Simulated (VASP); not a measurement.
# Hg2F2 in VASP: a series of runs

Runs on Hg2F2. Level: PBE. Tasks: single point.

Program: VASP 6.6.1. These are calculated values, not measurements. Logs are shortened: lines on timing, memory, paths and dates and some standing lists are left out, and cuts for length are marked.

## Step 1: The cell of the first run

The cell holds a molecule in a box, 4 atoms: a = 11.770 Å, b = 9.000 Å, c = 12.560 Å, α = 90.00°, β = 90.00°, γ = 90.00°.

## Step 2: Single point, PBE

Contents of INCAR:

```
SYSTEM = HgF
PREC = Accurate
ENCUT = 520
EDIFF = 1E-7
ISMEAR = 0
SIGMA = 0.01
LREAL = .FALSE.
LASPH = .TRUE.
NELM = 80
ALGO = Normal
ISIF = 2
LWAVE = .FALSE.
LCHARG = .TRUE.
GGA = PE
LELF = .TRUE.
LVHAR = .TRUE.
NBANDS = 27
```

Contents of KPOINTS:

```
Automatic mesh
0
G
  1 1 1
  0 0 0
```

Contents of POSCAR:

```
HgF
1.0
   11.7700000000      0.0000000000      0.0000000000
    0.0000000000      9.0000000000      0.0000000000
    0.0000000000      0.0000000000     12.5600000000
Hg F
2 2
Direct
    0.4999396800      0.5000000000      0.6417953800
    0.4999396800      0.5000000000      0.3582802500
    0.6175514000      0.5000000000      0.5000374200
    0.3823279500      0.5000000000      0.5000374200
```

Potentials or basis: VASP PAW PBE potentials, release 64 (Hg, F).

On the command line:

```console
cat potpaw_PBE.64/Hg/POTCAR potpaw_PBE.64/F/POTCAR > POTCAR
mpirun -np 1 vasp_gam > vasp.out
```

OUTCAR:

```text
SYSTEM = HgF
   PREC = Accurate
   ENCUT = 520
   EDIFF = 1E-7
   ISMEAR = 0
   LREAL = .FALSE.
   LASPH = .TRUE.
   NELM = 80
   ISIF = 2
   GGA = PE

 ion  position               nearest neighbor table
   1  0.500  0.500  0.642-   3 2.26   4 2.26   2 3.56
   2  0.500  0.500  0.358-   3 2.26   4 2.26   1 3.56
   3  0.618  0.500  0.500-   2 2.26   1 2.26
   4  0.382  0.500  0.500-   2 2.26   1 2.26

  LATTYP: Found a simple orthorhombic cell.
 ALAT       =     9.0000000000
 B/A-ratio  =     1.3077777778
 C/A-ratio  =     1.3955555556

  Lattice vectors:

 A1 = (   0.0000000000,  -9.0000000000,   0.0000000000)
 A2 = (  11.7700000000,   0.0000000000,   0.0000000000)
 A3 = (   0.0000000000,   0.0000000000,  12.5600000000)

Analysis of symmetry for initial positions (statically):
=====================================================================
 Subroutine PRICEL returns:
 Original cell was already a primitive cell.

 Routine SETGRP: Setting up the symmetry group for a
 simple orthorhombic supercell.

 Subroutine GETGRP returns: Found  8 space group operations
 (whereof  2 operations were pure point group operations)
 out of a pool of  8 trial point group operations.

The static configuration has the point symmetry C_1h.
 The point group associated with its full space group is D_2h.

Analysis of symmetry for dynamics (positions and initial velocities):
=====================================================================
 Subroutine PRICEL returns:
 Original cell was already a primitive cell.

 Routine SETGRP: Setting up the symmetry group for a
 simple orthorhombic supercell.

 Subroutine GETGRP returns: Found  8 space group operations
 (whereof  2 operations were pure point group operations)
 out of a pool of  8 trial point group operations.

The dynamic configuration has the point symmetry C_1h.
 The point group associated with its full space group is D_2h.

 Subroutine INISYM returns: Found  8 space group operations
 (whereof  2 operations are pure point group operations),
 and found     1 'primitive' translations

----------------------------------------------------------------------------------------

                                     Primitive cell

  volume of cell :    1330.4808

  direct lattice vectors                    reciprocal lattice vectors
    11.770000000  0.000000000  0.000000000     0.084961767  0.000000000  0.000000000
     0.000000000  9.000000000  0.000000000     0.000000000  0.111111111  0.000000000
     0.000000000  0.000000000 12.560000000     0.000000000  0.000000000  0.079617834

  length of vectors
    11.770000000  9.000000000 12.560000000     0.084961767  0.111111111  0.079617834

  position of ions in fractional coordinates (direct lattice)
     0.499939680  0.500000000  0.641795380
     0.499939680  0.500000000  0.358280250
     0.617551400  0.500000000  0.500037420
     0.382327950  0.500000000  0.500037420

  ion indices of the primitive-cell ions
   primitive index   ion index
                 1           1
                 2           2
                 3           3
                 4           4

----------------------------------------------------------------------------------------

 KPOINTS: Automatic mesh

Automatic generation of k-mesh.
 Grid dimensions read from file:
 generate k-points for:    1    1    1

 Generating k-lattice:

  Cartesian coordinates                     Fractional coordinates (reciprocal lattice)
     0.084961767  0.000000000  0.000000000     1.000000000  0.000000000  0.000000000
     0.000000000  0.111111111  0.000000000     0.000000000  1.000000000  0.000000000
     0.000000000  0.000000000  0.079617834     0.000000000  0.000000000  1.000000000

  Length of vectors
     0.084961767  0.111111111  0.079617834

  Shift w.r.t. Gamma in fractional coordinates (k-lattice)
     0.000000000  0.000000000  0.000000000

 Subroutine IBZKPT returns following result:
 ===========================================

 Found      1 irreducible k-points:

 Following reciprocal coordinates:
            Coordinates               Weight
  0.000000  0.000000  0.000000      1.000000
   k-points           NKPTS =      1   k-points in BZ     NKDIM =      1   number of bands    NBANDS=     27
   number of dos      NEDOS =    301   number of ions     NIONS =      4
   total plane-waves  NPLWV = 604800
   dimension x,y,z NGX =    90 NGY =   70 NGZ =   96
   dimension x,y,z NGXF=   180 NGYF=  140 NGZF=  192
   ions per type =               2   2
   NGX,Y,Z   is equivalent  to a cutoff of  12.71, 12.93, 12.71 a.u.
   NGXF,Y,Z  is equivalent  to a cutoff of  25.42, 25.86, 25.41 a.u.
 SYSTEM =  HgF
   PREC   = accura    normal or accurate (medium, high low for compatibility)
   ISTART =      0    job   : 0-new  1-cont  2-samecut
   ICHARG =      2    charge: 1-file 2-atom 10-const
   ISPIN  =      1    spin polarized calculation?
   LNONCOLLINEAR =      F non collinear calculations
   LSORBIT =      F    spin-orbit coupling
   LASPH  =      T    aspherical Exc in radial PAW
   ENCUT  =  520.0 eV  38.22 Ry    6.18 a.u.  21.88 16.73 23.35*2*pi/ulx,y,z
   NELM   =     80;   NELMIN=  2; NELMDL= -5     # of ELM steps
   EDIFF  = 0.1E-06   stopping-criterion for ELM
   LREAL  =      F    real-space projection
   EDIFFG = 0.1E-05   stopping-criterion for IOM
   NSW    =      0    number of steps for IOM
   IBRION =     -1    ionic relax: 0-MD 1-quasi-New 2-CG
   NFREE  =      0    steps in history (QN), initial steepest desc. (CG)
   ISIF   =      2    stress and relaxation
   ISYM   =      2    0-nonsym 1-usesym 2-fastsym
   POTIM  = 0.5000    time-step for ionic-motion
   TEBEG  =    0.0;   TEEND  =   0.0 temperature during run
   PSTRESS=    0.0 pullay stress
   NELECT =      38.0000    total number of electrons
   NUPDOWN=      -1.0000    fix difference up-down
   EMIN   =  10.00;   EMAX   =-10.00  energy-range for DOS
   EFERMI =   0.00;   METHOD = LEGACY
   ISMEAR =     0;   SIGMA  =   0.01  broadening in eV -4-tet -1-fermi 0-gaus
   EFERMI_NEDOS =   21; number of points for ismear=-14 and -15
   IALGO  =     38    algorithm
   IMIX   =      4    mixing-type and parameters
     AMIX     =   0.40;   BMIX     =  1.00
     AMIX_MAG =   1.60;   BMIX_MAG =  1.00
  volume/ion in A,a.u.               =     332.62      2244.63
  Fermi-wavevector in a.u.,A,eV,Ry     =   0.500418  0.945653  3.407150  0.250418
  Thomas-Fermi vector in A             =   1.508414
   LORBIT       =      0    0 simple, 1 ext, 2 COOP (PROOUT), +10 PAW based schemes
   GGA     = PE    functional components
   LHFCALC =     F    Hartree Fock is set to
   AEXX    =    0.0000 exact exchange contribution
   IVDW    =     0    specifies the selected vdW correction
   LEPSILON=     F    determine dielectric tensor
   LRPA    =     F    only Hartree local field effects (RPA)
 non-spin polarized calculation
 Gauss-broadening in eV      SIGMA  =   0.01
  energy-cutoff  :      520.00
  volume of cell :     1330.48
 maximum number of plane-waves:     17923
 NGX is ok and might be reduce to    90

 number of electron      37.9999999 magnetization

 Free energy of the ion-electron system (eV)
  ---------------------------------------------------
  ext. energy  EPLUGINS =         0.00000000
  ---------------------------------------------------
  free energy    TOTEN  =        -5.75646157 eV

  energy without entropy =       -5.75646157  energy(sigma->0) =       -5.75646157

 E-fermi :  -5.8032     XC(G=0):  -1.2608

 val. band max:       -5.8757988066   @ k =   0.0000   0.0000   0.0000
 cond. band min:      -5.1706692271   @ k =   0.0000   0.0000   0.0000
 fundamental gap:      0.7051295795
 Fermi energy:        -5.8031953703

 k-point     1 :       0.0000    0.0000    0.0000
  band No.  band energies     occupation
      1     -27.0036      2.00000
      2     -26.8359      2.00000
      3     -11.3869      2.00000
      4     -11.1125      2.00000
      5     -10.9992      2.00000
      6     -10.7204      2.00000
      7     -10.5896      2.00000
      8     -10.5546      2.00000
      9     -10.4587      2.00000
     10     -10.4524      2.00000
     11     -10.3957      2.00000
     12     -10.3051      2.00000
     13      -9.3882      2.00000
     14      -8.7131      2.00000
     15      -7.8883      2.00000
     16      -7.7220      2.00000
     17      -7.6385      2.00000
     18      -7.3034      2.00000
     19      -5.8758      2.00000
     20      -5.1707      0.00000
     21      -0.8390      0.00000
     22      -0.4775      0.00000
     23      -0.4714      0.00000
     24      -0.2261      0.00000
     25       0.1142      0.00000
     26       0.3737      0.00000
     27       0.7124      0.00000

------------------------ aborting loop because EDIFF is reached ----------------------------------------

  FORCE on cell =-STRESS in cart. coord.  units (eV):
  Direction    XX          YY          ZZ          XY          YZ          ZX
  --------------------------------------------------------------------------------------
  -------------------------------------------------------------------------------------
  Total        0.7458329     -0.1270060      0.7574805      0.0000000      0.0000000      0.0000000
  in kB        0.8981389     -0.1529418      0.9121651      0.0000000      0.0000000      0.0000000
  external PRESSURE =       0.5524541 kB  Pullay stress =       0.0000000 kB

 VOLUME and BASIS-vectors are now :
 -----------------------------------------------------------------------------
  energy-cutoff  :      520.00
  volume of cell :     1330.48
      direct lattice vectors                 reciprocal lattice vectors
    11.770000000  0.000000000  0.000000000     0.084961767  0.000000000  0.000000000
     0.000000000  9.000000000  0.000000000     0.000000000  0.111111111  0.000000000
     0.000000000  0.000000000 12.560000000     0.000000000  0.000000000  0.079617834

 POSITION                                       TOTAL-FORCE (eV/Angst)
 -----------------------------------------------------------------------------------
      5.88429      4.50000      8.06095        -0.000000     -0.000000      0.251774
      5.88429      4.50000      4.50000        -0.000000     -0.000000     -0.251774
      7.26858      4.50000      6.28047         0.309174      0.000000      0.000000
      4.50000      4.50000      6.28047        -0.309174      0.000000      0.000000
 -----------------------------------------------------------------------------------
    total drift:                                0.000223     -0.000000      0.019259

  FREE ENERGIE OF THE ION-ELECTRON SYSTEM (eV)
  ---------------------------------------------------
  free  energy   TOTEN  =        -5.7564615694 eV

  energy  without entropy=       -5.7564615694  energy(sigma->0) =       -5.75646157
```

Wall time 1.9 min (1 thread of Intel Xeon Platinum 8488C (Sapphire Rapids), shared host); peak memory 0.91 GiB.

What came out:

```
Free energy                     : -5.7565 eV
Largest force                   : 0.309 eV/Å
Gap between the frontier levels : 0.71 eV
```

Forces in eV/Å, atoms in the order of the input:
```
Hg   0.000  0.000  0.252
Hg   0.000  0.000 -0.252
F    0.309  0.000  0.000
F   -0.309  0.000  0.000
```

Levels at points of the mesh, in eV from the valence-band top:
```csv
k point,band 17,band 18,band 19,band 20,band 21,band 22
"(0.00, 0.00, 0.00)",-1.76,-1.43,0.00,0.71,5.04,5.40
```

Caveat: spin-orbit coupling is left out, which moves the levels of the heavy elements.

## Step 3: Single point, PBE, non-collinear spin, zero start, spin-orbit coupling

Contents of INCAR:

```
SYSTEM = HgF
PREC = Accurate
ENCUT = 520
EDIFF = 1E-7
ISMEAR = 0
SIGMA = 0.01
LREAL = .False.
LASPH = .True.
NELM = 150
ALGO = Normal
ISIF = 2
LWAVE = .False.
LCHARG = .False.
LNONCOLLINEAR = .True.
MAGMOM = 0 0 0 0 0 0 0 0 0 0 0 0
LORBIT = 11
LSORBIT = .True.
GGA_COMPAT = .False.
LORBMOM = .True.
GGA = PE
NBANDS = 52
```

Contents of KPOINTS:

```
Automatic mesh
0
Gamma
  1 1 1
  0 0 0
```

POSCAR is that of step 2.

Potentials or basis: VASP PAW PBE potentials, release 64 (Hg, F).

On the command line:

```console
cat potpaw_PBE.64/Hg/POTCAR potpaw_PBE.64/F/POTCAR > POTCAR
mpirun -np 1 vasp_ncl > vasp.out
```

It took 13 min on 1 thread of Intel Xeon Platinum 8488C (Sapphire Rapids), shared host; peak memory 3.1 GiB.

The run converged. Its results:

```
Free energy                                           : -6.1872 eV
Largest force                                         : 0.276 eV/Å
Net moment                                            : 0.00 μB per cell
Valence electrons inside the program's atomic spheres : Hg 10.31; F 6.00
```

Forces on the atoms (eV/Å):
```
Hg   0.000  0.000  0.199
Hg   0.000  0.000 -0.199
F    0.276  0.000  0.000
F   -0.276  0.000  0.000
```

Moments on the atoms (μB; x, y, z):
```
Hg  0.00 0.00 0.00
Hg  0.00 0.00 0.00
F   0.00 0.00 0.00
F   0.00 0.00 0.00
```
